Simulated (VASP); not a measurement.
# SiSn4 (Cmmm) in VASP: notebook

Runs on SiSn4. Level: PBE. Tasks: relaxation of cell and atoms, single point.

Everything below comes from runs of VASP 6.6.1. Logs are shortened: lines on timing, memory, paths and dates and some standing lists are left out, and cuts for length are marked.

**1. The cell of the first run**

The structure is orthorhombic, space group Cmmm (No. 65). Conventional cell: a = 7.699 Å, b = 9.233 Å, c = 3.508 Å, α = 90.00°, β = 90.00°, γ = 90.00°. Si (site symmetry mmm) has 6 Sn at 2.15 to 2.42 Å within 2.8 Å. Sn (site symmetry m2m) has 1 Si at 2.15 Å within 2.8 Å. Sn (site symmetry 2mm) has 2 Si at 2.42 Å and 11 Sn at 3.24 to 3.73 Å within 3.8 Å.

The cell was generated, and may not be a known phase.

**2. Relaxation of cell and atoms, PBE**

INCAR

```
SYSTEM = SiSn4
PREC = Accurate
ENCUT = 600
EDIFF = 1E-6
ISMEAR = 0
SIGMA = 0.1
LREAL = .False.
LASPH = .True.
NELM = 80
ALGO = Fast
ISIF = 3
LWAVE = .False.
LCHARG = .False.
GGA = PE
IBRION = 2
NSW = 90
EDIFFG = -0.04
```

KPOINTS

```
Automatic mesh
0
Gamma
  4 4 6
  0 0 0
```

POSCAR

```
SiSn4
1.0
    3.8494165000     -4.6163895800      0.0000000000
    3.8494165000      4.6163895800      0.0000000000
    0.0000000000      0.0000000000      3.5077117000
Si Sn
1 4
Direct
    0.5000000000      0.5000000000      0.5000000000
    0.7327440800      0.2672559200      0.5000000000
    0.2835574700      0.2835574700      0.0000000000
    0.7164425300      0.7164425300      0.0000000000
    0.2672559200      0.7327440800      0.5000000000
```

Potentials or basis: VASP PAW PBE potentials, release 64 (Si, Sn_d).

The run is started by

```console
$ cat potpaw_PBE.64/Si/POTCAR potpaw_PBE.64/Sn_d/POTCAR > POTCAR
$ mpirun -np 1 vasp_std > vasp.out
```

OUTCAR:

```text
SYSTEM = SiSn4
   PREC = Accurate
   ENCUT = 600
   EDIFF = 1E-6
   ISMEAR = 0
   LREAL = .False.
   LASPH = .True.
   NELM = 80
   ISIF = 3
   GGA = PE
   IBRION = 2
   NSW = 90
   EDIFFG = -0.04

 ion  position               nearest neighbor table
   1  0.500  0.500  0.500-   2 2.15   5 2.15   4 2.42   3 2.42   3 2.42   4 2.42
   2  0.733  0.267  0.500-   1 2.15   3 3.24   4 3.24   3 3.24   4 3.24   3 3.73   3 3.73   4 3.73
                             4 3.73
   3  0.284  0.284  0.000-   1 2.42   1 2.42   5 3.24   2 3.24   2 3.24   5 3.24   4 3.33   5 3.73
                             5 3.73   2 3.73   2 3.73
   4  0.716  0.716  0.000-   1 2.42   1 2.42   5 3.24   2 3.24   2 3.24   5 3.24   3 3.33   2 3.73
                             5 3.73   5 3.73   2 3.73
   5  0.267  0.733  0.500-   1 2.15   3 3.24   4 3.24   3 3.24   4 3.24   3 3.73   3 3.73   4 3.73
                             4 3.73

  LATTYP: Found a base centered orthorhombic cell.
 ALAT       =     7.6988330000
 B/A-ratio  =     1.1992439841
 C/A-ratio  =     0.4556160265

  Lattice vectors:

 A1 = (   3.8494165000,  -4.6163895800,   0.0000000000)
 A2 = (   3.8494165000,   4.6163895800,   0.0000000000)
 A3 = (   0.0000000000,   0.0000000000,   3.5077117000)

Analysis of symmetry for initial positions (statically):
=====================================================================
 Subroutine PRICEL returns:
 Original cell was already a primitive cell.

 Routine SETGRP: Setting up the symmetry group for a
 base centered orthorhombic supercell.

 Subroutine GETGRP returns: Found  8 space group operations
 (whereof  8 operations were pure point group operations)
 out of a pool of  8 trial point group operations.

The static configuration has the point symmetry D_2h.

Analysis of symmetry for dynamics (positions and initial velocities):
=====================================================================
 Subroutine PRICEL returns:
 Original cell was already a primitive cell.

 Routine SETGRP: Setting up the symmetry group for a
 base centered orthorhombic supercell.

 Subroutine GETGRP returns: Found  8 space group operations
 (whereof  8 operations were pure point group operations)
 out of a pool of  8 trial point group operations.

The dynamic configuration has the point symmetry D_2h.

 Subroutine INISYM returns: Found  8 space group operations
 (whereof  8 operations are pure point group operations),
 and found     1 'primitive' translations

----------------------------------------------------------------------------------------

                                     Primitive cell

  volume of cell :     124.6669

  direct lattice vectors                    reciprocal lattice vectors
     3.849416500 -4.616389580  0.000000000     0.129889816 -0.108309750  0.000000000
     3.849416500  4.616389580  0.000000000     0.129889816  0.108309750  0.000000000
     0.000000000  0.000000000  3.507711700     0.000000000  0.000000000  0.285086143

  length of vectors
     6.010745390  6.010745390  3.507711700     0.169122341  0.169122341  0.285086143

  position of ions in fractional coordinates (direct lattice)
     0.500000000  0.500000000  0.500000000
     0.732744080  0.267255920  0.500000000
     0.283557470  0.283557470  0.000000000
     0.716442530  0.716442530  0.000000000
     0.267255920  0.732744080  0.500000000

  ion indices of the primitive-cell ions
   primitive index   ion index
                 1           1
                 2           2
                 3           3
                 4           4
                 5           5

----------------------------------------------------------------------------------------

 KPOINTS: Automatic mesh

Automatic generation of k-mesh.
 Grid dimensions read from file:
 generate k-points for:    4    4    6

 Generating k-lattice:

  Cartesian coordinates                     Fractional coordinates (reciprocal lattice)
     0.032472454 -0.027077437  0.000000000     0.250000000  0.000000000  0.000000000
     0.032472454  0.027077437  0.000000000     0.000000000  0.250000000  0.000000000
     0.000000000  0.000000000  0.047514357     0.000000000  0.000000000  0.166666667

  Length of vectors
     0.042280585  0.042280585  0.047514357

  Shift w.r.t. Gamma in fractional coordinates (k-lattice)
     0.000000000  0.000000000  0.000000000

 Subroutine IBZKPT returns following result:
 ===========================================

 Found     28 irreducible k-points:

 Following reciprocal coordinates:
            Coordinates               Weight
  0.000000  0.000000  0.000000      1.000000
  0.250000  0.000000  0.000000      4.000000
  0.500000  0.000000  0.000000      2.000000
  0.250000  0.250000  0.000000      2.000000
  0.500000  0.250000  0.000000      4.000000
 -0.250000  0.250000  0.000000      2.000000
[... 16 lines left out ...]
  0.250000  0.000000  0.500000      4.000000
  0.500000  0.000000  0.500000      2.000000
 [... further k-points ...]
   k-points           NKPTS =     28   k-points in BZ     NKDIM =     28   number of bands    NBANDS=     36
   number of dos      NEDOS =    301   number of ions     NIONS =      5
   total plane-waves  NPLWV =  64512
   dimension x,y,z NGX =    48 NGY =   48 NGZ =   28
   dimension x,y,z NGXF=    96 NGYF=   96 NGZF=   56
   ions per type =               1   4
   NGX,Y,Z   is equivalent  to a cutoff of  13.28, 13.28, 13.27 a.u.
   NGXF,Y,Z  is equivalent  to a cutoff of  26.55, 26.55, 26.54 a.u.
 SYSTEM =  SiSn4
   PREC   = accura    normal or accurate (medium, high low for compatibility)
   ISTART =      0    job   : 0-new  1-cont  2-samecut
   ICHARG =      2    charge: 1-file 2-atom 10-const
   ISPIN  =      1    spin polarized calculation?
   LNONCOLLINEAR =      F non collinear calculations
   LSORBIT =      F    spin-orbit coupling
   LASPH  =      T    aspherical Exc in radial PAW
   ENCUT  =  600.0 eV  44.10 Ry    6.64 a.u.  12.00 12.00  7.01*2*pi/ulx,y,z
   NELM   =     80;   NELMIN=  2; NELMDL= -5     # of ELM steps
   EDIFF  = 0.1E-05   stopping-criterion for ELM
   LREAL  =      F    real-space projection
   EDIFFG = -.4E-01   stopping-criterion for IOM
   NSW    =     90    number of steps for IOM
   IBRION =      2    ionic relax: 0-MD 1-quasi-New 2-CG
   NFREE  =      1    steps in history (QN), initial steepest desc. (CG)
   ISIF   =      3    stress and relaxation
   ISYM   =      2    0-nonsym 1-usesym 2-fastsym
   POTIM  = 0.5000    time-step for ionic-motion
   TEBEG  =    0.0;   TEEND  =   0.0 temperature during run
   PSTRESS=    0.0 pullay stress
   NELECT =      60.0000    total number of electrons
   NUPDOWN=      -1.0000    fix difference up-down
   EMIN   =  10.00;   EMAX   =-10.00  energy-range for DOS
   EFERMI =   0.00;   METHOD = LEGACY
   ISMEAR =     0;   SIGMA  =   0.10  broadening in eV -4-tet -1-fermi 0-gaus
   EFERMI_NEDOS =   21; number of points for ismear=-14 and -15
   IALGO  =     68    algorithm
   IMIX   =      4    mixing-type and parameters
     AMIX     =   0.40;   BMIX     =  1.00
     AMIX_MAG =   1.60;   BMIX_MAG =  1.00
  volume/ion in A,a.u.               =      24.93       168.26
  Fermi-wavevector in a.u.,A,eV,Ry     =   1.282945  2.424415 22.394494  1.645949
  Thomas-Fermi vector in A             =   2.415227
   LORBIT       =      0    0 simple, 1 ext, 2 COOP (PROOUT), +10 PAW based schemes
   GGA     = PE    functional components
   LHFCALC =     F    Hartree Fock is set to
   AEXX    =    0.0000 exact exchange contribution
   IVDW    =     0    specifies the selected vdW correction
   LEPSILON=     F    determine dielectric tensor
   LRPA    =     F    only Hartree local field effects (RPA)
 conjugate gradient relaxation of ions
 non-spin polarized calculation
 RMM-DIIS sequential band-by-band and
 Gauss-broadening in eV      SIGMA  =   0.10
  energy-cutoff  :      600.00
  volume of cell :      124.67
 maximum number of plane-waves:      4190
   NGX = 25   NGY = 25   NGZ = 15

--------------------------------------- Ionic step        1  -------------------------------------------

 number of electron      60.0000015 magnetization

 Free energy of the ion-electron system (eV)
  ---------------------------------------------------
  ext. energy  EPLUGINS =         0.00000000
  ---------------------------------------------------
  free energy    TOTEN  =       -14.48781432 eV

  energy without entropy =      -14.47192432  energy(sigma->0) =      -14.47986932

------------------------ aborting loop because EDIFF is reached ----------------------------------------

  FORCE on cell =-STRESS in cart. coord.  units (eV):
  Direction    XX          YY          ZZ          XY          YZ          ZX
  --------------------------------------------------------------------------------------
  -------------------------------------------------------------------------------------
  Total       13.6464821     33.6359870     16.9036155      0.0000000      0.0000000      0.0000000
  in kB      175.3799939    432.2783801    217.2395756      0.0000000      0.0000000      0.0000000
  external PRESSURE =     274.9659832 kB  Pullay stress =       0.0000000 kB
[... 26 lines left out ...]
--------------------------------------- Ionic step        2  -------------------------------------------

 number of electron      60.0000059 magnetization

 E-fermi :   2.9357     XC(G=0):  -7.9790

 val. band max:        2.9283479176   @ k =   0.2500   0.2500   0.3333
 cond. band min:       2.9486426898   @ k =   0.5000   0.5000   0.0000
 fundamental gap:      0.0202947722
 Fermi energy:         2.9356910300

 k-point     1 :       0.0000    0.0000    0.0000
  band No.  band energies     occupation
      1     -18.7759      2.00000
      2     -18.7705      2.00000
      3     -18.7693      2.00000
      4     -18.7690      2.00000
      5     -18.7530      2.00000
      6     -18.7511      2.00000
[... 925 lines left out ...]
     35       4.5636      0.00000
     36       4.6042      0.00000

 [... further k-points ...]

------------------------ aborting loop because EDIFF is reached ----------------------------------------

  FORCE on cell =-STRESS in cart. coord.  units (eV):
  Direction    XX          YY          ZZ          XY          YZ          ZX
  --------------------------------------------------------------------------------------
  -------------------------------------------------------------------------------------
  Total       -8.9599904    -10.3739128     -8.8273932      0.0000000      0.0000000      0.0000000
  in kB      -66.0492771    -76.4721180    -65.0718263      0.0000000      0.0000000      0.0000000
  external PRESSURE =     -69.1977405 kB  Pullay stress =       0.0000000 kB
[... 59 lines left out ...]
  FREE ENERGIE OF THE ION-ELECTRON SYSTEM (eV)
  ---------------------------------------------------
  free  energy   TOTEN  =       -18.8439026641 eV

  energy  without entropy=      -18.8285758080  energy(sigma->0) =      -18.83623924

 E-fermi :   7.2817     XC(G=0): -10.0007

 val. band max:        7.2434214343   @ k =   0.2500   0.2500   0.3333
 cond. band min:       7.3506099393   @ k =   0.5000   0.0000   0.1667
 fundamental gap:      0.1071885051
 Fermi energy:         7.2817175771

 k-point     1 :       0.0000    0.0000    0.0000
  band No.  band energies     occupation
      1     -14.2918      2.00000
      2     -14.2895      2.00000
      3     -14.2855      2.00000
      4     -14.2745      2.00000
      5     -14.2696      2.00000
      6     -14.2646      2.00000
[... 925 lines left out ...]
     35      10.1844      0.00000
     36      10.5436      0.00000

 [... further k-points ...]

[... ionic steps 4 to 24 ...]

--------------------------------------- Ionic step       25  -------------------------------------------

 number of electron      59.9999966 magnetization

------------------------ aborting loop because EDIFF is reached ----------------------------------------
[... 73 lines left out ...]
--------------------------------------- Ionic step       27  -------------------------------------------

 number of electron      59.9999964 magnetization

 Free energy of the ion-electron system (eV)
  ---------------------------------------------------
  ext. energy  EPLUGINS =         0.00000000
  ---------------------------------------------------
  free energy    TOTEN  =       -19.74295120 eV

  energy without entropy =      -19.73679439  energy(sigma->0) =      -19.73987279

 E-fermi :   7.2286     XC(G=0):  -9.9737

 val. band max:        7.2040952112   @ k =   0.5000   0.5000   0.0000
 cond. band min:       7.2312870089   @ k =  -0.2500   0.2500   0.5000
 fundamental gap:      0.0271917976
 Fermi energy:         7.2285519659

 k-point     1 :       0.0000    0.0000    0.0000
  band No.  band energies     occupation
      1     -14.3515      2.00000
      2     -14.3514      2.00000
      3     -14.3470      2.00000
      4     -14.3296      2.00000
      5     -14.3235      2.00000
      6     -14.3184      2.00000
[... 925 lines left out ...]
     35      10.3530      0.00000
     36      10.4779      0.00000

 [... further k-points ...]

------------------------ aborting loop because EDIFF is reached ----------------------------------------

  FORCE on cell =-STRESS in cart. coord.  units (eV):
  Direction    XX          YY          ZZ          XY          YZ          ZX
  --------------------------------------------------------------------------------------
  -------------------------------------------------------------------------------------
  Total        0.0641649      0.1041398      0.0507419     -0.0000000      0.0000000      0.0000000
  in kB        0.7616213      1.2361144      0.6022945     -0.0000000      0.0000000      0.0000000
  external PRESSURE =       0.8666767 kB  Pullay stress =       0.0000000 kB
[... 20 lines left out ...]
  FREE ENERGIE OF THE ION-ELECTRON SYSTEM (eV)
  ---------------------------------------------------
  free  energy   TOTEN  =       -19.7429511966 eV

  energy  without entropy=      -19.7367943880  energy(sigma->0) =      -19.73987279

 reached required accuracy - stopping structural energy minimisation
```

Wall time 42 min (1 thread of AMD EPYC 9755, shared host); peak memory 0.32 GiB.

Results:

```
Free energy                           : -19.7430 eV
Relaxed volume                        : 27.00 Å³/atom
Relaxed cell                          : a = 5.961 Å, b = 5.961 Å, c = 3.857 Å, α = 90.00°, β = 90.00°, γ = 99.99°
Space group after relaxing (to 0.1 Å) : Cmmm (No. 65)
Energy gained by relaxing             : 1051.0 meV/atom
Ionic steps                           : 27
Pressure after relaxing               : 0.1 GPa
Largest force after relaxing          : 0.022 eV/Å
Band gap on the k mesh                : zero (bands 30 and 31 overlap by 3.16 eV)
```

Forces in eV/Å, atoms in the order of the input:
```
Si   0.000  0.000  0.000
Sn   0.000 -0.008  0.000
Sn  -0.022  0.000  0.000
Sn   0.022  0.000  0.000
Sn   0.000  0.008  0.000
```

Step by step:
```tsv
step	energy change (eV)	largest force (eV/Å)	pressure (GPa)	volume (Å³)
1	0.0000	8.2758	27.50	124.67
2	-2.2712	0.4593	-6.92	217.35
3	-4.3561	0.6323	-2.16	164.12
4	-4.3768	0.7410	-1.69	161.94
5	-4.3843	0.9493	-0.67	158.25
6	-4.3859	0.8996	-0.80	158.98
7	-4.5166	0.7133	-1.00	156.39
8	-4.7767	1.0459	-1.05	148.49
9	-4.4460	2.5079	3.96	132.15
10	-4.7927	1.4937	-0.25	144.02
11	-4.8667	1.3847	-0.43	142.66
12	-5.0396	1.0380	-0.14	138.59
13	-5.0288	0.9418	2.33	130.58
14	-5.1068	0.7238	0.47	135.26
15	-5.1104	0.6233	0.71	134.35
16	-5.1438	0.5145	0.13	135.60
17	-5.1782	0.3247	-0.97	138.44
18	-5.1967	0.2962	-0.59	136.92
19	-5.2101	0.2154	0.99	132.84
20	-5.2123	0.2409	0.56	133.95
21	-5.2259	0.1933	0.50	134.24
22	-5.2495	0.0575	-0.05	135.09
23	-5.2514	0.0943	-0.05	135.41
24	-5.2546	0.0513	-0.04	135.19
25	-5.2548	0.0424	-0.02	135.14
26	-5.2548	0.0400	-0.03	135.13
27	-5.2551	0.0216	0.09	134.98
```

Final structure:
```
CELL_PARAMETERS angstrom
3.83226 -4.56631 0.00000
3.83226 4.56631 0.00000
0.00000 0.00000 3.85672
ATOMIC_POSITIONS crystal
Si 0.50000 0.50000 0.50000
Sn 0.79936 0.20064 0.50000
Sn 0.23950 0.23950 0.00000
Sn 0.76050 0.76050 0.00000
Sn 0.20064 0.79936 0.50000
```

Caveat: spin-orbit coupling is left out, which moves the levels of the heavy elements.

(Continued in part 2 of 2.)

The gap in the log of VASP goes by the Fermi energy; the results here count the filled bands.